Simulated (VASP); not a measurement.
# SnTe2 (R3m) in VASP: a series of runs

Runs on SnTe2. Level: PBE. Tasks: single point.

All numbers are computed with VASP 6.6.1; they aren't measurements. Logs are shortened: lines on timing, memory, paths and dates and some standing lists are left out, and cuts for length are marked.

## 1. The cell of the first run

It takes space group R3m (No. 160, trigonal). Conventional cell: a = 4.155 Å, b = 4.155 Å, c = 18.598 Å, α = 90.00°, β = 90.00°, γ = 120.00°. Within 4.4 Å of Sn (site symmetry 3m) lie 7 Te at 3.04 to 4.33 Å and 6 Sn at 4.16 Å. Within 4.2 Å of Te (site symmetry 3m) lie 3 Sn at 3.08 Å and 10 Te at 3.39 to 4.16 Å. Within 4.4 Å of Te (site symmetry 3m) lie 4 Sn at 3.04 to 4.33 Å and 10 Te at 3.39 to 4.16 Å.

## 2. Single point, PBE

Contents of INCAR:

```
PREC = Accurate ; ENCUT = 500
EDIFF = 1E-6 ; ISMEAR = 1
SIGMA = 0.05 ; LREAL = F
LASPH = T ; NELM = 120
ALGO = Normal ; ISIF = 2
LWAVE = F ; LCHARG = F
GGA = PE ; NBANDS = 20
GGA_COMPAT = F
```

Contents of KPOINTS:

```
regular mesh
0
Gamma
  6 6 6
```

Contents of POSCAR:

```
SnTe2
1.0
    2.0775601599      1.1994799176      6.1992354686
   -2.0775601599      1.1994799176      6.1992354686
    0.0000000000     -2.3989598352      6.1992354686
Sn Te
1 2
Direct
   -0.0010738712     -0.0010738712     -0.0010738712
    0.4360168981      0.4360168981      0.4360168981
    0.2317236398      0.2317236398      0.2317236398
```

Potentials or basis: VASP PAW PBE potentials, release 64 (Sn_d, Te).

On the command line:

```sh
> cat potpaw_PBE.64/Sn_d/POTCAR potpaw_PBE.64/Te/POTCAR > POTCAR
> mpirun -np 1 vasp_std > vasp.out
```

OUTCAR:

```text
PREC = Accurate
   ENCUT = 500
   EDIFF = 1E-6
   ISMEAR = 1
   LREAL = F
   LASPH = T
   NELM = 120
   ISIF = 2
   GGA = PE

 ion  position               nearest neighbor table
   1  0.999  0.999  0.999-   3 3.04   3 3.04   3 3.04   2 3.08   2 3.08   2 3.08
   2  0.436  0.436  0.436-   1 3.08   1 3.08   1 3.08   3 3.39   3 3.39   3 3.39
   3  0.232  0.232  0.232-   1 3.04   1 3.04   1 3.04   2 3.39   2 3.39   2 3.39

  LATTYP: Found a trigonal (rhomboedric) cell.
 ALAT       =     6.6472196207
 COS(alpha) =     0.8046303237

  Lattice vectors:

 A1 = (   2.0775601599,   1.1994799176,   6.1992354686)
 A2 = (  -2.0775601599,   1.1994799176,   6.1992354686)
 A3 = (   0.0000000000,  -2.3989598352,   6.1992354686)

Analysis of symmetry for initial positions (statically):
=====================================================================
 Subroutine PRICEL returns:
 Original cell was already a primitive cell.

 Routine SETGRP: Setting up the symmetry group for a
 trigonal (rhombohedral) supercell.

 Subroutine GETGRP returns: Found  6 space group operations
 (whereof  6 operations were pure point group operations)
 out of a pool of 12 trial point group operations.

The static configuration has the point symmetry C_3v.

Analysis of symmetry for dynamics (positions and initial velocities):
=====================================================================
 Subroutine PRICEL returns:
 Original cell was already a primitive cell.

 Routine SETGRP: Setting up the symmetry group for a
 trigonal (rhombohedral) supercell.

 Subroutine GETGRP returns: Found  6 space group operations
 (whereof  6 operations were pure point group operations)
 out of a pool of 12 trial point group operations.

The dynamic configuration has the point symmetry C_3v.

 Subroutine INISYM returns: Found  6 space group operations
 (whereof  6 operations are pure point group operations),
 and found     1 'primitive' translations

----------------------------------------------------------------------------------------

                                     Primitive cell

  volume of cell :      92.6907

  direct lattice vectors                    reciprocal lattice vectors
     2.077560160  1.199479918  6.199235469     0.240666918  0.138949110  0.053770071
    -2.077560160  1.199479918  6.199235469    -0.240666918  0.138949110  0.053770071
     0.000000000 -2.398959835  6.199235469     0.000000000 -0.277898219  0.053770071

  length of vectors
     6.647219621  6.647219621  6.647219621     0.283052364  0.283052364  0.283052364

  position of ions in fractional coordinates (direct lattice)
     0.998926129  0.998926129  0.998926129
     0.436016898  0.436016898  0.436016898
     0.231723640  0.231723640  0.231723640

  ion indices of the primitive-cell ions
   primitive index   ion index
                 1           1
                 2           2
                 3           3

----------------------------------------------------------------------------------------

 KPOINTS: regular mesh

Automatic generation of k-mesh.
 Grid dimensions read from file:
 generate k-points for:    6    6    6

 Generating k-lattice:

  Cartesian coordinates                     Fractional coordinates (reciprocal lattice)
     0.040111153  0.023158185  0.008961679     0.166666667  0.000000000  0.000000000
    -0.040111153  0.023158185  0.008961679     0.000000000  0.166666667  0.000000000
     0.000000000 -0.046316370  0.008961679     0.000000000  0.000000000  0.166666667

  Length of vectors
     0.047175394  0.047175394  0.047175394

  Shift w.r.t. Gamma in fractional coordinates (k-lattice)
     0.000000000  0.000000000  0.000000000

 Subroutine IBZKPT returns following result:
 ===========================================

 Found     32 irreducible k-points:

 Following reciprocal coordinates:
            Coordinates               Weight
  0.000000  0.000000  0.000000      1.000000
  0.166667  0.000000  0.000000      6.000000
  0.333333  0.000000  0.000000      6.000000
  0.500000  0.000000  0.000000      3.000000
  0.166667  0.166667  0.000000      6.000000
  0.333333  0.166667  0.000000     12.000000
[... 16 lines left out ...]
  0.500000  0.500000  0.166667      6.000000
 -0.333333  0.500000  0.166667     12.000000
 [... further k-points ...]
   k-points           NKPTS =     32   k-points in BZ     NKDIM =     32   number of bands    NBANDS=     20
   number of dos      NEDOS =    301   number of ions     NIONS =      3
   total plane-waves  NPLWV = 110592
   dimension x,y,z NGX =    48 NGY =   48 NGZ =   48
   dimension x,y,z NGXF=    96 NGYF=   96 NGZF=   96
   ions per type =               1   2
   NGX,Y,Z   is equivalent  to a cutoff of  12.00, 12.00, 12.00 a.u.
   NGXF,Y,Z  is equivalent  to a cutoff of  24.01, 24.01, 24.01 a.u.
 SYSTEM =  unknown system
   PREC   = accura    normal or accurate (medium, high low for compatibility)
   ISTART =      0    job   : 0-new  1-cont  2-samecut
   ICHARG =      2    charge: 1-file 2-atom 10-const
   ISPIN  =      1    spin polarized calculation?
   LNONCOLLINEAR =      F non collinear calculations
   LSORBIT =      F    spin-orbit coupling
   LASPH  =      T    aspherical Exc in radial PAW
   ENCUT  =  500.0 eV  36.75 Ry    6.06 a.u.  12.12 12.12 12.12*2*pi/ulx,y,z
   NELM   =    120;   NELMIN=  2; NELMDL= -5     # of ELM steps
   EDIFF  = 0.1E-05   stopping-criterion for ELM
   LREAL  =      F    real-space projection
   EDIFFG = 0.1E-04   stopping-criterion for IOM
   NSW    =      0    number of steps for IOM
   IBRION =     -1    ionic relax: 0-MD 1-quasi-New 2-CG
   NFREE  =      0    steps in history (QN), initial steepest desc. (CG)
   ISIF   =      2    stress and relaxation
   ISYM   =      2    0-nonsym 1-usesym 2-fastsym
   POTIM  = 0.5000    time-step for ionic-motion
   TEBEG  =    0.0;   TEEND  =   0.0 temperature during run
   PSTRESS=    0.0 pullay stress
   NELECT =      26.0000    total number of electrons
   NUPDOWN=      -1.0000    fix difference up-down
   EMIN   =  10.00;   EMAX   =-10.00  energy-range for DOS
   EFERMI =   0.00;   METHOD = LEGACY
   ISMEAR =     1;   SIGMA  =   0.05  broadening in eV -4-tet -1-fermi 0-gaus
   EFERMI_NEDOS =   21; number of points for ismear=-14 and -15
   IALGO  =     38    algorithm
   IMIX   =      4    mixing-type and parameters
     AMIX     =   0.40;   BMIX     =  1.00
     AMIX_MAG =   1.60;   BMIX_MAG =  1.00
  volume/ion in A,a.u.               =      30.90       208.50
  Fermi-wavevector in a.u.,A,eV,Ry     =   1.071652  2.025129 15.625460  1.148439
  Thomas-Fermi vector in A             =   2.207399
   LORBIT       =      0    0 simple, 1 ext, 2 COOP (PROOUT), +10 PAW based schemes
   GGA     = PE    functional components
   LHFCALC =     F    Hartree Fock is set to
   AEXX    =    0.0000 exact exchange contribution
   IVDW    =     0    specifies the selected vdW correction
   LEPSILON=     F    determine dielectric tensor
   LRPA    =     F    only Hartree local field effects (RPA)
 non-spin polarized calculation
 Methfessel and Paxton  Order N= 1 SIGMA  =   0.05
  energy-cutoff  :      500.00
  volume of cell :       92.69
 maximum number of plane-waves:      2375
   NGX = 25   NGY = 25   NGZ = 25

 number of electron      26.0000002 magnetization

 Free energy of the ion-electron system (eV)
  ---------------------------------------------------
  ext. energy  EPLUGINS =         0.00000000
  ---------------------------------------------------
  free energy    TOTEN  =       -10.15848919 eV

  energy without entropy =      -10.15774505  energy(sigma->0) =      -10.15824115

 E-fermi :   6.6963     XC(G=0):  -9.5544

 val. band max:        6.6928607968   @ k =   0.5000   0.3333   0.1667
 cond. band min:       6.7177291714   @ k =   0.3333   0.3333   0.1667
 fundamental gap:      0.0248683746
 Fermi energy:         6.6962864888

 k-point     1 :       0.0000    0.0000    0.0000
  band No.  band energies     occupation
      1     -14.8969      2.00000
      2     -14.8969      2.00000
      3     -14.8743      2.00000
      4     -14.8743      2.00000
      5     -14.8703      2.00000
      6      -6.1946      2.00000
[... 12 lines left out ...]
     19      13.0631      0.00000
     20      13.0631      0.00000

 k-point     2 :       0.1667    0.0000    0.0000
  band No.  band energies     occupation
      1     -14.8981      2.00000
      2     -14.8920      2.00000
      3     -14.8783      2.00000
      4     -14.8750      2.00000
      5     -14.8676      2.00000
      6      -5.9448      2.00000
[... 12 lines left out ...]
     19      13.1023      0.00000
     20      13.6141      0.00000

 k-point     3 :       0.3333    0.0000    0.0000
  band No.  band energies     occupation
      1     -14.9010      2.00000
      2     -14.8863      2.00000
      3     -14.8822      2.00000
      4     -14.8764      2.00000
      5     -14.8616      2.00000
      6      -5.2902      2.00000
[... 12 lines left out ...]
     19      13.6121      0.00000
     20      14.5014      0.00000

 k-point     4 :       0.5000    0.0000    0.0000
  band No.  band energies     occupation
      1     -14.9026      2.00000
      2     -14.8903      2.00000
      3     -14.8780      2.00000
      4     -14.8764      2.00000
      5     -14.8585      2.00000
      6      -4.7846      2.00000
[... 12 lines left out ...]
     19      14.4872      0.00000
     20      15.3745      0.00000

 k-point     5 :       0.1667    0.1667    0.0000
  band No.  band energies     occupation
      1     -14.8981      2.00000
      2     -14.8920      2.00000
      3     -14.8783      2.00000
      4     -14.8750      2.00000
      5     -14.8675      2.00000
      6      -5.9127      2.00000
[... 12 lines left out ...]
     19      13.3129      0.00000
     20      13.6139      0.00000
[... 353 lines left out ...]
      6      -4.5553      2.00000
[... 12 lines left out ...]
     19      13.7872      0.00000
     20      14.7752      0.00000

 k-point    22 :      -0.1667    0.3333    0.1667
  band No.  band energies     occupation
      1     -14.8981      2.00000
      2     -14.8887      2.00000
      3     -14.8813      2.00000
      4     -14.8786      2.00000
      5     -14.8591      2.00000
      6      -4.7740      2.00000
[... 12 lines left out ...]
     19      13.5563      0.00000
     20      15.0142      0.00000

 k-point    23 :       0.5000    0.5000    0.1667
  band No.  band energies     occupation
      1     -14.9010      2.00000
      2     -14.8864      2.00000
      3     -14.8822      2.00000
      4     -14.8764      2.00000
      5     -14.8615      2.00000
      6      -4.8517      2.00000
[... 12 lines left out ...]
     19      13.6202      0.00000
     20      14.5269      0.00000

 k-point    24 :      -0.3333    0.5000    0.1667
  band No.  band energies     occupation
      1     -14.8981      2.00000
      2     -14.8888      2.00000
      3     -14.8813      2.00000
      4     -14.8786      2.00000
      5     -14.8591      2.00000
      6      -4.3253      2.00000
[... 12 lines left out ...]
     19      13.6404      0.00000
     20      14.4154      0.00000

 [... further k-points ...]

------------------------ aborting loop because EDIFF is reached ----------------------------------------

  FORCE on cell =-STRESS in cart. coord.  units (eV):
  Direction    XX          YY          ZZ          XY          YZ          ZX
  --------------------------------------------------------------------------------------
  -------------------------------------------------------------------------------------
  Total        0.9645997      0.9645997      1.0891408     -0.0000000     -0.0000000      0.0000000
  in kB       16.6733072     16.6733072     18.8260249     -0.0000000     -0.0000000      0.0000000
  external PRESSURE =      17.3908797 kB  Pullay stress =       0.0000000 kB

 VOLUME and BASIS-vectors are now :
 -----------------------------------------------------------------------------
  energy-cutoff  :      500.00
  volume of cell :       92.69
      direct lattice vectors                 reciprocal lattice vectors
     2.077560160  1.199479918  6.199235469     0.240666918  0.138949110  0.053770071
    -2.077560160  1.199479918  6.199235469    -0.240666918  0.138949110  0.053770071
     0.000000000 -2.398959835  6.199235469     0.000000000 -0.277898219  0.053770071

 POSITION                                       TOTAL-FORCE (eV/Angst)
 -----------------------------------------------------------------------------------
      0.00000      0.00000     18.57773         0.000000     -0.000000      0.030351
      0.00000      0.00000      8.10891         0.000000      0.000000      0.219337
      0.00000      0.00000      4.30953         0.000000      0.000000     -0.249688
 -----------------------------------------------------------------------------------
    total drift:                                0.000000      0.000000     -0.001829

  FREE ENERGIE OF THE ION-ELECTRON SYSTEM (eV)
  ---------------------------------------------------
  free  energy   TOTEN  =       -10.1584891915 eV

  energy  without entropy=      -10.1577450545  energy(sigma->0) =      -10.15824115
```

Run time: 93 s. Hardware: 1 thread of Intel Xeon 8481C, shared host; peak memory 0.34 GiB.

Results:

* Free energy: -10.1585 eV
* Pressure: 1.7 GPa
* Largest force: 0.250 eV/Å
* Band gap on the k mesh: zero (bands 13 and 14 overlap by 1.49 eV)

Forces on the atoms (eV/Å):
```
Sn   0.000  0.000  0.030
Te   0.000  0.000  0.219
Te   0.000  0.000 -0.250
```

Caveat: spin-orbit coupling is left out, which moves the levels of the heavy elements.

## 3. Single point, PBE

Contents of INCAR:

```
  ALGO = Normal
  EDIFF = 1E-6
  ENCUT = 500
  GGA = PE
  GGA_COMPAT = False
  ISIF = 2
  ISMEAR = -1
  LASPH = True
  LCHARG = True
  LELF = True
  LREAL = False
  LVHAR = True
  LWAVE = False
  NBANDS = 20
  NELM = 120
  PREC = Accurate
  SIGMA = 0.02
```

Contents of KPOINTS:

```
k-points
0
Gamma
  6 6 6
```

POSCAR is that of step 2.

Potentials or basis: VASP PAW PBE potentials, release 64 (Sn_d, Te).

On the command line:

```sh
> cat potpaw_PBE.64/Sn_d/POTCAR potpaw_PBE.64/Te/POTCAR > POTCAR
> mpirun -np 1 vasp_std > vasp.out
```

Run time: 71 s. Hardware: 1 thread of Intel Xeon 8481C, shared host; peak memory 0.34 GiB.

Results (log left out):

| Quantity | Value |
| --- | --- |
| Free energy | -10.1600 eV |
| Pressure | 1.7 GPa |
| Largest force | 0.251 eV/Å |
| Band gap on the k mesh | zero (bands 13 and 14 overlap by 1.49 eV) |

Forces on the atoms (eV/Å):
```
Sn   0.000  0.000  0.029
Te   0.000  0.000  0.221
Te   0.000  0.000 -0.251
```

Stress tensor (GPa, compression positive):
```
1.69 0.00 0.00
0.00 1.69 0.00
0.00 0.00 1.85
```

Levels at points of the mesh, in eV from the Fermi level:
| k point | band 9 | band 10 | band 11 | band 12 | band 13 | band 14 | band 15 | band 16 | band 17 | band 18 |
| --- | --- | --- | --- | --- | --- | --- | --- | --- | --- | --- |
| (0.00, 0.00, 0.00) | -0.88 | -0.88 | -0.81 | -0.81 | -0.81 | -0.45 | 2.77 | 2.77 | 4.12 | 6.16 |
| (0.50, 0.00, 0.00) | -4.90 | -3.09 | -2.36 | -2.03 | -1.91 | 0.35 | 1.37 | 3.66 | 4.42 | 6.21 |
| (0.50, 0.50, 0.00) | -5.03 | -2.98 | -2.93 | -2.11 | -0.16 | 0.55 | 2.29 | 2.53 | 3.13 | 4.43 |
| (0.50, 0.50, 0.50) | -3.12 | -1.51 | -1.51 | 0.16 | 0.16 | 1.37 | 2.43 | 2.43 | 2.83 | 4.02 |

Caveat: spin-orbit coupling is left out, which moves the levels of the heavy elements.

The gap in the log of VASP goes by the Fermi energy; the results here count the filled bands.